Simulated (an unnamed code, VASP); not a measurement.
# One calculation of AgCl, two programs

File INCAR:

```
SYSTEM = AgCl
PREC = Accurate
ENCUT = 520
EDIFF = 1E-6
ISMEAR = 0
SIGMA = 0.05
LREAL = .FALSE.
LASPH = .TRUE.
NELM = 100
ALGO = Normal
ISIF = 2
LWAVE = .FALSE.
LCHARG = .FALSE.
GGA = PE
NBANDS = 16
```

File KPOINTS:

```
regular mesh
0
G
  8 8 8
  0 0 0
```

File POSCAR:

```
AgCl
1.0
    0.0000000000      2.7939486250      2.7939486250
    2.7731500000      0.0207986250      2.7731500000
    2.7731500000      2.7731500000      0.0207986250
Ag Cl
1 1
Direct
    0.5000000000      0.5000000000      0.5000000000
    0.0000000000      0.0000000000      0.0000000000
```

Input for the unnamed code:

```yaml
crystal:
  lattice:
    - [0.0, 2.793948625, 2.793948625]
    - [2.77315, 0.020798625, 2.77315]
    - [2.77315, 2.77315, 0.020798625]
  atoms:
    - { symbol: Ag, position: [0.5, 0.5, 0.5] }
    - { symbol: Cl, position: [0.0, 0.0, 0.0] }
basis:
  ecutwfc: 420
kpoints:
  mp_grid: { grid: [8, 8, 8] }
hamiltonian:
  xc: pbe
scf:
  occupations: { method: gaussian, width: 0.05 }
output:
  forces: true
  stress: true
  eigenvalues: true
```

Change from the starting cell: strain +0.0150 x Voigt [0, 0, 0, 1, 0, 0], atoms carried along.

Alike in both runs: task single point; functional PBE; k mesh 8 × 8 × 8; occupations gaussian, width 0.05 eV; no spin polarisation.

```csv
,VASP,unnamed code
version,VASP 6.6.1,unnamed code
potentials or method,"VASP PAW PBE potentials, release 64 (Ag, Cl)","scalar-relativistic, plane waves, PAW"
plane-wave cutoff (eV),520,420
valence electrons in the cell,18,26
```

The unnamed code gave:

- gap on the k mesh at the Fermi level (eV): 0.90
- least direct gap on the mesh (eV): 3.17
- pressure (GPa): 1.6
- traceless stress, the component that is largest in VASP (GPa): -0.08

Task: Which values does VASP return?

Result: gap on the k mesh at the Fermi level (eV): 0.90; least direct gap on the mesh (eV): 3.17; pressure (GPa): 1.5; traceless stress, the component that is largest in VASP (GPa): -0.08.

The functional is the same, so the differences come from potentials, cutoffs and numerics. VASP's potentials hold 18 valence electrons a cell and the unnamed code's 26, so a difference there can come from the potentials and not from the codes.

How long it took:

|  | unnamed code | VASP |
| --- | --- | --- |
| wall time | 4.3 s | not given |
| run on | 1 thread | 1 core |
| processor | not recorded | Intel Xeon Platinum 8259CL (Skylake/Cascade Lake) |
| launch command | `dft run input.yaml --threads 1 --pin off --max-ram 1228MiB --backend cpu --events-out ev --progress --plain --runs-dir out` | `mpirun -np 1 vasp_std > vasp.out` |

Each time is that of a single run on a host shared with other jobs, which can slow it. A time includes anything else that the run computed. The unnamed code was a development build.
